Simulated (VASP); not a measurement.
# Se (P3_121) in VASP: a series of runs, part 2 of 2

VASP 6.6.1.

### 3 Single point, BLYP (45.40 Å³/atom)

This run uses another cell than the first one, of 45.40 Å³/atom.

INCAR reads:

```
SYSTEM = Se
AGGAC = 1.0 ; AGGAX = 1.0
ALDAC = 0.0 ; ALDAX = 1.0
ALGO = Normal ; EDIFF = 1E-6
ENCUT = 520 ; GGA = B5
ISIF = 2 ; ISMEAR = -1
LASPH = .True. ; LCHARG = .False.
LREAL = .False. ; LWAVE = .False.
NBANDS = 16 ; NELM = 80
PREC = Accurate ; SIGMA = 0.05
```

KPOINTS reads:

```
k-points
0
Gamma
  6 6 6
  0 0 0
```

POSCAR reads:

```
Se
1.0
    5.5694692856      0.0000000000      0.0000000000
   -2.7847346429      4.8233018869      0.0000000000
    0.0000000000      0.0000000000      5.0698645997
Se
3
Direct
    0.1771350053      0.0000000000      0.3333333333
    0.0000000000      0.1771350053      0.6666666667
    0.8228649947      0.8228649947      0.0000000000
```

Potentials or basis: VASP PAW PBE potentials, release 64 (Se).

Run with:

```sh
$ cat potpaw_PBE.64/Se/POTCAR > POTCAR
$ mpirun -np 1 vasp_std > vasp.out
```

OUTCAR:

```text
SYSTEM = Se
   EDIFF = 1E-6
   ENCUT = 520
   GGA = B5
   ISIF = 2
   ISMEAR = -1
   LASPH = .True.
   LREAL = .False.
   NELM = 80
   PREC = Accurate

 ion  position               nearest neighbor table
   1  0.177  0.000  0.333-   3 2.40   2 2.40
   2  0.000  0.177  0.667-   3 2.40   1 2.40
   3  0.823  0.823  0.000-   1 2.40   2 2.40

  LATTYP: Found a hexagonal cell.
 ALAT       =     5.5694692856
 C/A-ratio  =     0.9102958181

  Lattice vectors:

 A1 = (   5.5694692856,   0.0000000000,   0.0000000000)
 A2 = (  -2.7847346429,   4.8233018869,   0.0000000000)
 A3 = (   0.0000000000,   0.0000000000,   5.0698645997)

Analysis of symmetry for initial positions (statically):
=====================================================================
 Subroutine PRICEL returns:
 Original cell was already a primitive cell.

 Routine SETGRP: Setting up the symmetry group for a
 hexagonal supercell.

 Subroutine GETGRP returns: Found  6 space group operations
 (whereof  2 operations were pure point group operations)
 out of a pool of 24 trial point group operations.

[... 167 lines left out ...]

 val. band max:       -0.8147137420   @ k =   0.5000   0.0000   0.5000
 cond. band min:       0.7526456326   @ k =   0.3333   0.3333   0.5000
 fundamental gap:      1.5673593746
 Fermi energy:         0.0114140936

 k-point     1 :       0.0000    0.0000    0.0000
  band No.  band energies     occupation
      1     -15.3625      2.00000
      2     -11.9370      2.00000
      3     -11.9370      2.00000
      4      -4.3707      2.00000
      5      -4.3707      2.00000
      6      -3.2932      2.00000
[... 433 lines left out ...]
      3     -10.6173      2.00000
      4      -5.0815      2.00000
      5      -4.3552      2.00000
      6      -3.6133      2.00000
[... 8 lines left out ...]
     15       6.6016      0.00000
     16       7.2643      0.00000

 [... further k-points ...]

------------------------ aborting loop because EDIFF is reached ----------------------------------------

  FORCE on cell =-STRESS in cart. coord.  units (eV):
  Direction    XX          YY          ZZ          XY          YZ          ZX
  --------------------------------------------------------------------------------------
  -------------------------------------------------------------------------------------
  Total        0.0973168      0.0973168      0.1505756     -0.0000000     -0.0000000      0.0000000
  in kB        1.1448372      1.1448372      1.7713751     -0.0000000     -0.0000000      0.0000000
  external PRESSURE =       1.3536832 kB  Pullay stress =       0.0000000 kB

 VOLUME and BASIS-vectors are now :
 -----------------------------------------------------------------------------
  energy-cutoff  :      520.00
  volume of cell :      136.19
      direct lattice vectors                 reciprocal lattice vectors
     5.569469286  0.000000000  0.000000000     0.179550321  0.103663426  0.000000000
    -2.784734643  4.823301887  0.000000000     0.000000000  0.207326853  0.000000000
     0.000000000  0.000000000  5.069864600     0.000000000  0.000000000  0.197243926

 POSITION                                       TOTAL-FORCE (eV/Angst)
 -----------------------------------------------------------------------------------
      0.98655      0.00000      1.68995         0.041534     -0.000000      0.000000
     -0.49327      0.85438      3.37991        -0.020767      0.035970     -0.000000
      2.29146      3.96893      0.00000        -0.020767     -0.035970     -0.000000
 -----------------------------------------------------------------------------------
    total drift:                                0.000000      0.000001     -0.000000

  FREE ENERGIE OF THE ION-ELECTRON SYSTEM (eV)
  ---------------------------------------------------
  free  energy   TOTEN  =        -9.1506943667 eV

  energy  without entropy=       -9.1506943298  energy(sigma->0) =       -9.15069435
```

stdout:

```text
POSCAR found type information on POSCAR Se
 POSCAR found :  1 types and       3 ions
 scaLAPACK will be used
 -----------------------------------------------------------------------------
|                                                                             |
|                                                                             |
|     You enforced a specific xc type in the INCAR file but a different       |
|     I HOPE YOU KNOW WHAT YOU ARE DOING!                                     |
|                                                                             |
 -----------------------------------------------------------------------------

 LDA part: xc-table for (Slater(with rela. corr.)+VWN5), standard interpolation
 POSCAR, INCAR and KPOINTS ok, starting setup
 FFT: planning ... GRIDC
 FFT: planning ... GRID_SOFT
 FFT: planning ... GRID
 WAVECAR not read
 entering main loop
```

It took 42 s on 1 thread of Intel Xeon 8481C, shared host; peak memory 0.26 GiB.

Results:

- Free energy: -9.1507 eV
- Pressure: 0.1 GPa
- Largest force: 0.042 eV/Å
- Band gap on the k mesh: 1.57 eV (least direct gap 1.67 eV)

Forces in eV/Å, atoms in the order of the input:
```
Se   0.042  0.000  0.000
Se  -0.021  0.036  0.000
Se  -0.021 -0.036  0.000
```

Levels at points of the mesh, in eV from the valence-band top:
```
           k point  band 5  band 6  band 7  band 8  band 9  band 10  band 11  band 12  band 13  band 14
(0.00, 0.00, 0.00)   -3.56   -2.48   -1.54   -1.54   -0.09     2.59     2.59     3.11     4.98     7.33
(0.50, 0.00, 0.00)   -3.66   -2.17   -1.73   -1.58   -0.23     2.58     2.80     3.56     6.57     7.19
(0.00, 0.00, 0.50)   -3.10   -3.10   -0.51   -0.51   -0.32     1.76     2.21     2.21     7.25     7.57
(0.50, 0.00, 0.50)   -3.33   -3.28   -0.46   -0.33    0.00     1.67     2.68     3.06     6.56     7.14
```

Caveat: the PAW data sets were made with another functional, which shifts forces and pressure a little; this functional lacks dispersion, which binds layers or chains, so the pressure and a relaxed spacing across them are unreliable. A k mesh can miss the band edges.

### 4 Single point, BLYP (39.95 Å³/atom)

This run uses another cell than the first one, of 39.95 Å³/atom.

INCAR reads:

```
SYSTEM = Se
  PREC = Accurate
  ENCUT = 520
  EDIFF = 1E-6
  ISMEAR = -1
  SIGMA = 0.05
  LREAL = .FALSE.
  LASPH = .TRUE.
  NELM = 80
  ALGO = Normal
  ISIF = 2
  LWAVE = .FALSE.
  LCHARG = .FALSE.
  GGA = B5
  ALDAX = 1.0
  AGGAX = 1.0
  AGGAC = 1.0
  ALDAC = 0.0
  NBANDS = 16
```

KPOINTS reads:

```
regular mesh
0
G
  6 6 6
  0 0 0
```

POSCAR reads:

```
Se
1.0
    5.3371331457      0.0000000000      0.0000000000
   -2.6685665729      4.6220928875      0.0000000000
    0.0000000000      0.0000000000      4.8583699831
Se
3
Direct
    0.1771350053      0.0000000000      0.3333333333
    0.0000000000      0.1771350053      0.6666666667
    0.8228649947      0.8228649947      0.0000000000
```

Potentials or basis: VASP PAW PBE potentials, release 64 (Se).

Run with:

```sh
$ cat potpaw_PBE.64/Se/POTCAR > POTCAR
$ mpirun -np 1 vasp_std > vasp.out
```

OUTCAR:

```text
SYSTEM = Se
   PREC = Accurate
   ENCUT = 520
   EDIFF = 1E-6
   ISMEAR = -1
   LREAL = .FALSE.
   LASPH = .TRUE.
   NELM = 80
   ISIF = 2
   GGA = B5

 ion  position               nearest neighbor table
   1  0.177  0.000  0.333-   3 2.30   2 2.30
   2  0.000  0.177  0.667-   3 2.30   1 2.30
   3  0.823  0.823  0.000-   2 2.30   1 2.30

  LATTYP: Found a hexagonal cell.
 ALAT       =     5.3371331457
 C/A-ratio  =     0.9102958181

  Lattice vectors:

 A1 = (   5.3371331457,   0.0000000000,   0.0000000000)
 A2 = (  -2.6685665729,   4.6220928875,   0.0000000000)
 A3 = (   0.0000000000,   0.0000000000,   4.8583699831)

Analysis of symmetry for initial positions (statically):
=====================================================================
 Subroutine PRICEL returns:
 Original cell was already a primitive cell.

 Routine SETGRP: Setting up the symmetry group for a
 hexagonal supercell.

 Subroutine GETGRP returns: Found  6 space group operations
 (whereof  2 operations were pure point group operations)
 out of a pool of 24 trial point group operations.

The static configuration has the point symmetry C_2 .
 The point group associated with its full space group is D_3 .

Analysis of symmetry for dynamics (positions and initial velocities):
=====================================================================
 Subroutine PRICEL returns:
 Original cell was already a primitive cell.

 Routine SETGRP: Setting up the symmetry group for a
 hexagonal supercell.

 Subroutine GETGRP returns: Found  6 space group operations
 (whereof  2 operations were pure point group operations)
 out of a pool of 24 trial point group operations.

The dynamic configuration has the point symmetry C_2 .
 The point group associated with its full space group is D_3 .

 Subroutine INISYM returns: Found  6 space group operations
 (whereof  2 operations are pure point group operations),
 and found     1 'primitive' translations

----------------------------------------------------------------------------------------

                                     Primitive cell

  volume of cell :     119.8498

  direct lattice vectors                    reciprocal lattice vectors
     5.337133146  0.000000000  0.000000000     0.187366508  0.108176104  0.000000000
    -2.668566573  4.622092888  0.000000000     0.000000000  0.216352208  0.000000000
     0.000000000  0.000000000  4.858369983     0.000000000  0.000000000  0.205830351

  length of vectors
     5.337133146  5.337133146  4.858369983     0.216352208  0.216352208  0.205830351

  position of ions in fractional coordinates (direct lattice)
     0.177135005  0.000000000  0.333333333
     1.000000000  0.177135005  0.666666667
     0.822864995  0.822864995  0.000000000

  ion indices of the primitive-cell ions
   primitive index   ion index
                 1           1
                 2           2
                 3           3

----------------------------------------------------------------------------------------

 KPOINTS: regular mesh

Automatic generation of k-mesh.
 Grid dimensions read from file:
 generate k-points for:    6    6    6

 Generating k-lattice:

  Cartesian coordinates                     Fractional coordinates (reciprocal lattice)
     0.031227751  0.018029351  0.000000000     0.166666667  0.000000000  0.000000000
     0.000000000  0.036058701  0.000000000     0.000000000  0.166666667  0.000000000
     0.000000000  0.000000000  0.034305059     0.000000000  0.000000000  0.166666667

  Length of vectors
     0.036058701  0.036058701  0.034305059

  Shift w.r.t. Gamma in fractional coordinates (k-lattice)
     0.000000000  0.000000000  0.000000000

 Subroutine IBZKPT returns following result:
 ===========================================

 Found     34 irreducible k-points:

 Following reciprocal coordinates:
            Coordinates               Weight
  0.000000  0.000000  0.000000      1.000000
  0.166667  0.000000  0.000000      6.000000
  0.333333  0.000000  0.000000      6.000000
  0.500000 -0.000000  0.000000      3.000000
  0.166667  0.166667  0.000000      6.000000
  0.333333  0.166667  0.000000     12.000000
[... 16 lines left out ...]
  0.500000 -0.000000  0.333333      6.000000
  0.166667  0.166667  0.333333     12.000000
 [... further k-points ...]
   k-points           NKPTS =     34   k-points in BZ     NKDIM =     34   number of bands    NBANDS=     16
   number of dos      NEDOS =    301   number of ions     NIONS =      3
   total plane-waves  NPLWV =  57600
   dimension x,y,z NGX =    40 NGY =   40 NGZ =   36
   dimension x,y,z NGXF=    80 NGYF=   80 NGZF=   72
   ions per type =               3
   NGX,Y,Z   is equivalent  to a cutoff of  12.46, 12.46, 12.32 a.u.
   NGXF,Y,Z  is equivalent  to a cutoff of  24.92, 24.92, 24.64 a.u.
 SYSTEM =  Se
   PREC   = accura    normal or accurate (medium, high low for compatibility)
   ISTART =      0    job   : 0-new  1-cont  2-samecut
   ICHARG =      2    charge: 1-file 2-atom 10-const
   ISPIN  =      1    spin polarized calculation?
   LNONCOLLINEAR =      F non collinear calculations
   LSORBIT =      F    spin-orbit coupling
   LASPH  =      T    aspherical Exc in radial PAW
   ENCUT  =  520.0 eV  38.22 Ry    6.18 a.u.   9.92  9.92  9.03*2*pi/ulx,y,z
   NELM   =     80;   NELMIN=  2; NELMDL= -5     # of ELM steps
   EDIFF  = 0.1E-05   stopping-criterion for ELM
   LREAL  =      F    real-space projection
   EDIFFG = 0.1E-04   stopping-criterion for IOM
   NSW    =      0    number of steps for IOM
   IBRION =     -1    ionic relax: 0-MD 1-quasi-New 2-CG
   NFREE  =      0    steps in history (QN), initial steepest desc. (CG)
   ISIF   =      2    stress and relaxation
   ISYM   =      2    0-nonsym 1-usesym 2-fastsym
   POTIM  = 0.5000    time-step for ionic-motion
   TEBEG  =    0.0;   TEEND  =   0.0 temperature during run
   PSTRESS=    0.0 pullay stress
   NELECT =      18.0000    total number of electrons
   NUPDOWN=      -1.0000    fix difference up-down
   EMIN   =  10.00;   EMAX   =-10.00  energy-range for DOS
   EFERMI =   0.00;   METHOD = LEGACY
   ISMEAR =    -1;   SIGMA  =   0.05  broadening in eV -4-tet -1-fermi 0-gaus
   EFERMI_NEDOS =   21; number of points for ismear=-14 and -15
   IALGO  =     38    algorithm
   IMIX   =      4    mixing-type and parameters
     AMIX     =   0.40;   BMIX     =  1.00
     AMIX_MAG =   1.60;   BMIX_MAG =  1.00
  volume/ion in A,a.u.               =      39.95       269.60
  Fermi-wavevector in a.u.,A,eV,Ry     =   0.870202  1.644443 10.303024  0.757251
  Thomas-Fermi vector in A             =   1.989133
   LORBIT       =      0    0 simple, 1 ext, 2 COOP (PROOUT), +10 PAW based schemes
   GGA     = B5    functional components
   LHFCALC =     F    Hartree Fock is set to
   AEXX    =    0.0000 exact exchange contribution
   IVDW    =     0    specifies the selected vdW correction
   LEPSILON=     F    determine dielectric tensor
   LRPA    =     F    only Hartree local field effects (RPA)
 non-spin polarized calculation
  energy-cutoff  :      520.00
  volume of cell :      119.85
 maximum number of plane-waves:      3249
   NGX = 19   NGY = 19   NGZ = 19

 number of electron      18.0000003 magnetization

 Free energy of the ion-electron system (eV)
  ---------------------------------------------------
  ext. energy  EPLUGINS =         0.00000000
  ---------------------------------------------------
  free energy    TOTEN  =        -8.93719521 eV

  energy without entropy =       -8.93719520  energy(sigma->0) =       -8.93719521

 E-fermi :   0.9417     XC(G=0):  -6.5931

 val. band max:        0.0055456249   @ k =   0.5000  -0.0000   0.5000
 cond. band min:       1.8342350185   @ k =   0.3333   0.3333   0.5000
 fundamental gap:      1.8286893936
 Fermi energy:         0.9416895187

 k-point     1 :       0.0000    0.0000    0.0000
  band No.  band energies     occupation
      1     -15.3815      2.00000
      2     -11.3096      2.00000
      3     -11.3096      2.00000
      4      -3.9445      2.00000
      5      -3.9445      2.00000
      6      -2.8266      2.00000
[... 8 lines left out ...]
     15       7.2217      0.00000
     16       8.5679      0.00000
[... 419 lines left out ...]
 k-point    24 :       0.1667    0.1667    0.3333
  band No.  band energies     occupation
      1     -14.8173      2.00000
      2     -13.3382      2.00000
      3      -9.6738      2.00000
      4      -4.8205      2.00000
      5      -4.0226      2.00000
      6      -3.1381      2.00000
[... 8 lines left out ...]
     15       7.3902      0.00000
     16       8.2210      0.00000

 [... further k-points ...]

------------------------ aborting loop because EDIFF is reached ----------------------------------------

  FORCE on cell =-STRESS in cart. coord.  units (eV):
  Direction    XX          YY          ZZ          XY          YZ          ZX
  --------------------------------------------------------------------------------------
  -------------------------------------------------------------------------------------
  Total        2.5086053      2.5086053      5.0929963     -0.0000000      0.0000000      0.0000000
  in kB       33.5355655     33.5355655     68.0842492     -0.0000000      0.0000000      0.0000000
  external PRESSURE =      45.0517934 kB  Pullay stress =       0.0000000 kB

 VOLUME and BASIS-vectors are now :
 -----------------------------------------------------------------------------
  energy-cutoff  :      520.00
  volume of cell :      119.85
      direct lattice vectors                 reciprocal lattice vectors
     5.337133146  0.000000000  0.000000000     0.187366508  0.108176104  0.000000000
    -2.668566573  4.622092888  0.000000000     0.000000000  0.216352208  0.000000000
     0.000000000  0.000000000  4.858369983     0.000000000  0.000000000  0.205830351

 POSITION                                       TOTAL-FORCE (eV/Angst)
 -----------------------------------------------------------------------------------
      0.94539      0.00000      1.61946         1.630320      0.000000     -0.000000
     -0.47270      0.81873      3.23891        -0.815160      1.411899     -0.000000
      2.19587      3.80336      0.00000        -0.815160     -1.411899      0.000000
 -----------------------------------------------------------------------------------
    total drift:                               -0.000000     -0.000000      0.000000

  FREE ENERGIE OF THE ION-ELECTRON SYSTEM (eV)
  ---------------------------------------------------
  free  energy   TOTEN  =        -8.9371952065 eV

  energy  without entropy=       -8.9371952047  energy(sigma->0) =       -8.93719521
```

OSZICAR:

```text
N       E                     dE             d eps       ncg     rms          rms(c)
DAV:   1     0.924408977354E+02    0.92441E+02   -0.66030E+03  1088   0.880E+02
DAV:   2    -0.171774758041E+01   -0.94159E+02   -0.89769E+02  1496   0.151E+02
DAV:   3    -0.901777692272E+01   -0.73000E+01   -0.72765E+01  1328   0.484E+01
DAV:   4    -0.908968453201E+01   -0.71908E-01   -0.71893E-01  1408   0.572E+00
DAV:   5    -0.909042046031E+01   -0.73593E-03   -0.73592E-03  1416   0.571E-01    0.690E+00
DAV:   6    -0.897537681929E+01    0.11504E+00   -0.71270E-02  1264   0.141E+00    0.424E+00
DAV:   7    -0.893746888262E+01    0.37908E-01   -0.12950E-01  1232   0.190E+00    0.297E-01
DAV:   8    -0.893698809621E+01    0.48079E-03   -0.93991E-03  1280   0.589E-01    0.125E-01
DAV:   9    -0.893711787332E+01   -0.12978E-03   -0.39004E-04  1432   0.121E-01    0.393E-02
DAV:  10    -0.893719045070E+01   -0.72577E-04   -0.57052E-05  1192   0.630E-02    0.116E-02
DAV:  11    -0.893719496732E+01   -0.45166E-05   -0.55674E-06  1504   0.168E-02    0.490E-03
DAV:  12    -0.893719520646E+01   -0.23915E-06   -0.13049E-06   944   0.764E-03
   1 F= -.89371952E+01 E0= -.89371952E+01  d E =-.173119E-08
```

Wall time 2.1 min (1 thread of Intel Xeon 8481C, shared host); peak memory 0.25 GiB.

What came out:

* Free energy: -8.9372 eV
* Pressure: 4.5 GPa
* Largest force: 1.630 eV/Å
* Band gap on the k mesh: 1.83 eV (least direct gap 1.96 eV)

Forces in eV/Å, atoms in the order of the input:
```
Se   1.630  0.000  0.000
Se  -0.815  1.412  0.000
Se  -0.815 -1.412  0.000
```

Stress tensor (GPa, compression positive):
```
3.35 0.00 0.00
0.00 3.35 0.00
0.00 0.00 6.81
```

Caveat: the cell stands under pressure; the PAW data sets were made with another functional, which shifts forces and pressure a little; this functional lacks dispersion, which binds layers or chains, so the pressure and a relaxed spacing across them are unreliable. A k mesh can miss the band edges.

### 5 The runs side by side

| cell | gap on the mesh (eV) | pressure (GPa) | largest force (eV/Å) |
| --- | --- | --- | --- |
| a = 5.494, b = 5.494, c = 5.001 Å, angles 90.0, 90.0, 120.0°, 3 atoms | 1.65 | 1.3 | 0.49 |
| a = 5.569, b = 5.569, c = 5.070 Å, angles 90.0, 90.0, 120.0°, 3 atoms | 1.57 | 0.1 | 0.04 |
| a = 5.337, b = 5.337, c = 4.858 Å, angles 90.0, 90.0, 120.0°, 3 atoms | 1.83 | 4.5 | 1.63 |

Alike in all rows: task single point; level BLYP; potentials or basis VASP PAW PBE potentials, release 64 (Se); no spin polarisation; k mesh 6 × 6 × 6; cutoff (eV) 520; smearing fermi-dirac 0.05 eV.

Caveats: the PAW data sets were made with another functional, which shifts forces and pressure a little; this functional lacks dispersion, which binds layers or chains, so the pressure and a relaxed spacing across them are unreliable; the cell stands under pressure (at least some runs).

Total energies depend on the potentials used, so only differences within one code and one set of settings carry meaning.
